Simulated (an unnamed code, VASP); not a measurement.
**Br in VASP and in the unnamed code**

```
Br
1.0
     2.01661    1.16429    6.23761
    -2.01661    1.16429    6.23761
     0.00000   -2.32858    6.23761
Br
3
Direct
  0.00000 0.00000 0.00000
  0.22322 0.22322 0.22322
  0.77678 0.77678 0.77678
```

Alike in both runs: functional PBE; k mesh 15 × 15 × 15; occupations gaussian, width 0.1 eV; no spin polarisation.

The unnamed code relaxed the structure, and its values are those at the end. VASP's run is a single point on that final structure, the one shown.

```csv
,VASP,unnamed code
version,VASP 6.6.1,unnamed code
potentials or method,"VASP PAW PBE potentials, release 64 (Br)","scalar-relativistic, plane waves, PAW"
plane-wave cutoff (eV),520,420
valence electrons in the cell,21,21
```

```tsv
	VASP	unnamed code	unnamed code less VASP
gap on the k mesh at the Fermi level (eV)	none	none	-
pressure (GPa)	0.0	0.0	0.00
rms of the force components (eV/Å)	0.003	0.003	0.0000
```

A gap of «none» marks a metal or a gap that the smearing closes. The functional is the same, so the differences come from potentials, cutoffs and numerics.
